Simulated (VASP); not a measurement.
# ZnSe (Pmmn) in VASP: single point with PBEsol

Aim: the single point of ZnSe with PBEsol.

Program: VASP 6.6.1. These are calculated values, not measurements. Logs are shortened: lines on timing, memory, paths and dates and some standing lists are left out, and cuts for length are marked.

## 1. The cell of the first run

The structure is orthorhombic, space group Pmmn (No. 59). Conventional cell: a = 4.026 Å, b = 4.190 Å, c = 6.070 Å, α = 90.00°, β = 90.00°, γ = 90.00°. Within 3.3 Å of Zn (site symmetry mm2) lie 4 Se at 2.51 to 2.57 Å and 4 Zn at 2.91 Å. Within 3.3 Å of Se (site symmetry mm2) lie 4 Zn at 2.51 to 2.57 Å.

## 2. Single point, PBEsol (strain -0.0200 x Voigt [1, -1, 0, 0, 0, 0])

File INCAR:

```
SYSTEM = ZnSe
PREC = Accurate
ENCUT = 520
EDIFF = 1E-7
ISMEAR = 0
SIGMA = 0.05
LREAL = .False.
LASPH = .True.
NELM = 80
ALGO = Normal
ISIF = 2
LWAVE = .False.
LCHARG = .False.
GGA = PS
NBANDS = 26
```

File KPOINTS:

```
regular mesh
0
Gamma
  8 8 6
  0 0 0
```

File POSCAR:

```
ZnSe
1.0
    4.0255479600      0.0000000000      0.0000000000
    0.0000000000      4.1898560400      0.0000000000
    0.0000000000      0.0000000000      6.0703500000
Zn Se
2 2
Direct
    0.0000000000      0.0000000000      0.0000000000
    0.5000000000      0.5000000000      0.0000000000
    0.0000000000      0.5000000000      0.2462800000
    0.5000000000      0.0000000000      0.7537200000
```

Potentials or basis: VASP PAW PBE potentials, release 64 (Zn, Se).

Run with:

```bash
cat potpaw_PBE.64/Zn/POTCAR potpaw_PBE.64/Se/POTCAR > POTCAR
mpirun -np 1 vasp_std > vasp.out
```

OUTCAR:

```text
SYSTEM = ZnSe
   PREC = Accurate
   ENCUT = 520
   EDIFF = 1E-7
   ISMEAR = 0
   LREAL = .False.
   LASPH = .True.
   NELM = 80
   ISIF = 2
   GGA = PS

 ion  position               nearest neighbor table
   1  0.000  0.000  0.000-   4 2.51   4 2.51   3 2.57   3 2.57   2 2.91   2 2.91   2 2.91   2 2.91

   2  0.500  0.500  0.000-   3 2.51   3 2.51   4 2.57   4 2.57   1 2.91   1 2.91   1 2.91   1 2.91

   3  0.000  0.500  0.246-   2 2.51   2 2.51   1 2.57   1 2.57
   4  0.500  0.000  0.754-   1 2.51   1 2.51   2 2.57   2 2.57

  LATTYP: Found a simple orthorhombic cell.
 ALAT       =     4.0255479600
 B/A-ratio  =     1.0408163265
 C/A-ratio  =     1.5079561988

  Lattice vectors:

 A1 = (   4.0255479600,   0.0000000000,   0.0000000000)
 A2 = (   0.0000000000,   4.1898560400,   0.0000000000)
 A3 = (   0.0000000000,   0.0000000000,   6.0703500000)

Analysis of symmetry for initial positions (statically):
=====================================================================
 Subroutine PRICEL returns:
 Original cell was already a primitive cell.

 Routine SETGRP: Setting up the symmetry group for a
 simple orthorhombic supercell.

 Subroutine GETGRP returns: Found  8 space group operations
 (whereof  4 operations were pure point group operations)
 out of a pool of  8 trial point group operations.

The static configuration has the point symmetry C_2v.
 The point group associated with its full space group is D_2h.

Analysis of symmetry for dynamics (positions and initial velocities):
=====================================================================
 Subroutine PRICEL returns:
 Original cell was already a primitive cell.

 Routine SETGRP: Setting up the symmetry group for a
 simple orthorhombic supercell.

 Subroutine GETGRP returns: Found  8 space group operations
 (whereof  4 operations were pure point group operations)
 out of a pool of  8 trial point group operations.

The dynamic configuration has the point symmetry C_2v.
 The point group associated with its full space group is D_2h.

 Subroutine INISYM returns: Found  8 space group operations
 (whereof  4 operations are pure point group operations),
 and found     1 'primitive' translations

----------------------------------------------------------------------------------------

                                     Primitive cell

  volume of cell :     102.3854

  direct lattice vectors                    reciprocal lattice vectors
     4.025547960  0.000000000  0.000000000     0.248413386  0.000000000  0.000000000
     0.000000000  4.189856040  0.000000000     0.000000000  0.238671685  0.000000000
     0.000000000  0.000000000  6.070350000     0.000000000  0.000000000  0.164735147

  length of vectors
     4.025547960  4.189856040  6.070350000     0.248413386  0.238671685  0.164735147

  position of ions in fractional coordinates (direct lattice)
     0.000000000  0.000000000  0.000000000
     0.500000000  0.500000000  0.000000000
     0.000000000  0.500000000  0.246280000
     0.500000000  0.000000000  0.753720000

  ion indices of the primitive-cell ions
   primitive index   ion index
                 1           1
                 2           2
                 3           3
                 4           4

----------------------------------------------------------------------------------------

 KPOINTS: regular mesh

Automatic generation of k-mesh.
 Grid dimensions read from file:
 generate k-points for:    8    8    6

 Generating k-lattice:

  Cartesian coordinates                     Fractional coordinates (reciprocal lattice)
     0.031051673  0.000000000  0.000000000     0.125000000  0.000000000  0.000000000
     0.000000000  0.029833961  0.000000000     0.000000000  0.125000000  0.000000000
     0.000000000  0.000000000  0.027455858     0.000000000  0.000000000  0.166666667

  Length of vectors
     0.031051673  0.029833961  0.027455858

  Shift w.r.t. Gamma in fractional coordinates (k-lattice)
     0.000000000  0.000000000  0.000000000

 Subroutine IBZKPT returns following result:
 ===========================================

 Found    100 irreducible k-points:

 Following reciprocal coordinates:
            Coordinates               Weight
  0.000000  0.000000  0.000000      1.000000
  0.125000  0.000000  0.000000      2.000000
  0.250000  0.000000  0.000000      2.000000
  0.375000  0.000000  0.000000      2.000000
  0.500000  0.000000  0.000000      1.000000
  0.000000  0.125000  0.000000      2.000000
[... 16 lines left out ...]
  0.250000  0.500000  0.000000      2.000000
  0.375000  0.500000  0.000000      2.000000
 [... further k-points ...]
   k-points           NKPTS =    100   k-points in BZ     NKDIM =    100   number of bands    NBANDS=     26
   number of dos      NEDOS =    301   number of ions     NIONS =      4
   total plane-waves  NPLWV =  46080
   dimension x,y,z NGX =    30 NGY =   32 NGZ =   48
   dimension x,y,z NGXF=    60 NGYF=   64 NGZF=   96
   ions per type =               2   2
   NGX,Y,Z   is equivalent  to a cutoff of  12.39, 12.70, 13.15 a.u.
   NGXF,Y,Z  is equivalent  to a cutoff of  24.78, 25.39, 26.29 a.u.
 SYSTEM =  ZnSe
   PREC   = accura    normal or accurate (medium, high low for compatibility)
   ISTART =      0    job   : 0-new  1-cont  2-samecut
   ICHARG =      2    charge: 1-file 2-atom 10-const
   ISPIN  =      1    spin polarized calculation?
   LNONCOLLINEAR =      F non collinear calculations
   LSORBIT =      F    spin-orbit coupling
   LASPH  =      T    aspherical Exc in radial PAW
   ENCUT  =  520.0 eV  38.22 Ry    6.18 a.u.   7.48  7.79 11.29*2*pi/ulx,y,z
   NELM   =     80;   NELMIN=  2; NELMDL= -5     # of ELM steps
   EDIFF  = 0.1E-06   stopping-criterion for ELM
   LREAL  =      F    real-space projection
   EDIFFG = 0.1E-05   stopping-criterion for IOM
   NSW    =      0    number of steps for IOM
   IBRION =     -1    ionic relax: 0-MD 1-quasi-New 2-CG
   NFREE  =      0    steps in history (QN), initial steepest desc. (CG)
   ISIF   =      2    stress and relaxation
   ISYM   =      2    0-nonsym 1-usesym 2-fastsym
   POTIM  = 0.5000    time-step for ionic-motion
   TEBEG  =    0.0;   TEEND  =   0.0 temperature during run
   PSTRESS=    0.0 pullay stress
   NELECT =      36.0000    total number of electrons
   NUPDOWN=      -1.0000    fix difference up-down
   EMIN   =  10.00;   EMAX   =-10.00  energy-range for DOS
   EFERMI =   0.00;   METHOD = LEGACY
   ISMEAR =     0;   SIGMA  =   0.05  broadening in eV -4-tet -1-fermi 0-gaus
   EFERMI_NEDOS =   21; number of points for ismear=-14 and -15
   IALGO  =     38    algorithm
   IMIX   =      4    mixing-type and parameters
     AMIX     =   0.40;   BMIX     =  1.00
     AMIX_MAG =   1.60;   BMIX_MAG =  1.00
  volume/ion in A,a.u.               =      25.60       172.73
  Fermi-wavevector in a.u.,A,eV,Ry     =   1.155482  2.183544 18.165653  1.335138
  Thomas-Fermi vector in A             =   2.292110
   LORBIT       =      0    0 simple, 1 ext, 2 COOP (PROOUT), +10 PAW based schemes
   GGA     = PS    functional components
   LHFCALC =     F    Hartree Fock is set to
   AEXX    =    0.0000 exact exchange contribution
   IVDW    =     0    specifies the selected vdW correction
   LEPSILON=     F    determine dielectric tensor
   LRPA    =     F    only Hartree local field effects (RPA)
 non-spin polarized calculation
 Gauss-broadening in eV      SIGMA  =   0.05
  energy-cutoff  :      520.00
  volume of cell :      102.39
 maximum number of plane-waves:      2780
 NGX is ok and might be reduce to    30

 number of electron      36.0000026 magnetization

 Free energy of the ion-electron system (eV)
  ---------------------------------------------------
  ext. energy  EPLUGINS =         0.00000000
  ---------------------------------------------------
  free energy    TOTEN  =       -12.81927295 eV

  energy without entropy =      -12.81927295  energy(sigma->0) =      -12.81927295

 E-fermi :   0.8021     XC(G=0):  -8.8417

 val. band max:        0.5992418532   @ k =   0.0000   0.0000   0.0000
 cond. band min:       2.3716267987   @ k =   0.0000   0.0000   0.0000
 fundamental gap:      1.7723849456
 Fermi energy:         0.8020754346

 k-point     1 :       0.0000    0.0000    0.0000
  band No.  band energies     occupation
      1     -12.3799      2.00000
      2     -11.4557      2.00000
      3      -6.1740      2.00000
      4      -6.1734      2.00000
      5      -6.0933      2.00000
      6      -6.0876      2.00000
[... 18 lines left out ...]
     25      10.3380      0.00000
     26      11.0000      0.00000

 k-point     2 :       0.1250    0.0000    0.0000
  band No.  band energies     occupation
      1     -12.3123      2.00000
      2     -11.4482      2.00000
      3      -6.1657      2.00000
      4      -6.1408      2.00000
      5      -6.0785      2.00000
      6      -6.0581      2.00000
[... 18 lines left out ...]
     25       9.3862      0.00000
     26       9.5928      0.00000

 k-point     3 :       0.2500    0.0000    0.0000
  band No.  band energies     occupation
      1     -12.1276      2.00000
      2     -11.4459      2.00000
      3      -6.1299      2.00000
      4      -6.0581      2.00000
      5      -6.0178      2.00000
      6      -5.9852      2.00000
[... 18 lines left out ...]
     25       8.2599      0.00000
     26       8.3987      0.00000

 k-point     4 :       0.3750    0.0000    0.0000
  band No.  band energies     occupation
      1     -11.8792      2.00000
      2     -11.4981      2.00000
      3      -6.0562      2.00000
      4      -5.9376      2.00000
      5      -5.9135      2.00000
      6      -5.9033      2.00000
[... 18 lines left out ...]
     25       7.8422      0.00000
     26       8.3896      0.00000
[... 496 lines left out ...]
      1     -11.6768      2.00000
      2     -11.6768      2.00000
      3      -6.0151      2.00000
      4      -6.0151      2.00000
      5      -5.8479      2.00000
      6      -5.8479      2.00000
[... 18 lines left out ...]
     25       9.2046      0.00000
     26       9.2046      0.00000

 k-point    23 :       0.2500    0.5000    0.0000
  band No.  band energies     occupation
      1     -11.5754      2.00000
      2     -11.5754      2.00000
      3      -6.1237      2.00000
      4      -6.1237      2.00000
      5      -5.8692      2.00000
      6      -5.8692      2.00000
[... 18 lines left out ...]
     25      10.2806      0.00000
     26      10.2806      0.00000

 k-point    24 :       0.3750    0.5000    0.0000
  band No.  band energies     occupation
      1     -11.4681      2.00000
      2     -11.4681      2.00000
      3      -6.2136      2.00000
      4      -6.2136      2.00000
      5      -5.8404      2.00000
      6      -5.8404      2.00000
[... 18 lines left out ...]
     25      10.5172      0.00000
     26      10.5172      0.00000

 [... further k-points ...]

------------------------ aborting loop because EDIFF is reached ----------------------------------------

  FORCE on cell =-STRESS in cart. coord.  units (eV):
  Direction    XX          YY          ZZ          XY          YZ          ZX
  --------------------------------------------------------------------------------------
  -------------------------------------------------------------------------------------
  Total       -0.8551200     -2.5539924     -1.3396869      0.0000000      0.0000000      0.0000000
  in kB      -13.3813463    -39.9661529    -20.9640919      0.0000000      0.0000000      0.0000000
  external PRESSURE =     -24.7705303 kB  Pullay stress =       0.0000000 kB

 VOLUME and BASIS-vectors are now :
 -----------------------------------------------------------------------------
  energy-cutoff  :      520.00
  volume of cell :      102.39
      direct lattice vectors                 reciprocal lattice vectors
     4.025547960  0.000000000  0.000000000     0.248413386  0.000000000  0.000000000
     0.000000000  4.189856040  0.000000000     0.000000000  0.238671685  0.000000000
     0.000000000  0.000000000  6.070350000     0.000000000  0.000000000  0.164735147

 POSITION                                       TOTAL-FORCE (eV/Angst)
 -----------------------------------------------------------------------------------
      0.00000      0.00000      0.00000         0.000000      0.000000      0.066278
      2.01277      2.09493      0.00000         0.000000      0.000000     -0.066278
      0.00000      2.09493      1.49501         0.000000      0.000000     -0.342176
      2.01277      0.00000      4.57534         0.000000      0.000000      0.342176
 -----------------------------------------------------------------------------------
    total drift:                                0.000000      0.000000     -0.000000

  FREE ENERGIE OF THE ION-ELECTRON SYSTEM (eV)
  ---------------------------------------------------
  free  energy   TOTEN  =       -12.8192729525 eV

  energy  without entropy=      -12.8192729525  energy(sigma->0) =      -12.81927295
```

Wall time 94 s (1 thread of Intel Xeon 6975P-C (Granite Rapids), shared host); peak memory 0.36 GiB.

Results:

| Item | Value |
| --- | --- |
| Free energy | -12.8193 eV |
| Pressure | -2.5 GPa |
| Largest force | 0.342 eV/Å |
| Band gap on the k mesh | 1.77 eV |

Forces in eV/Å, atoms in the order of the input:
```
Zn   0.000  0.000  0.066
Zn   0.000  0.000 -0.066
Se   0.000  0.000 -0.342
Se   0.000  0.000  0.342
```

Caveat: the cell differs from its parent crystal (strain -0.0200 x Voigt [1, -1, 0, 0, 0, 0]); the PAW data sets were made with another functional, which shifts forces and pressure a little. A k mesh can miss the band edges.
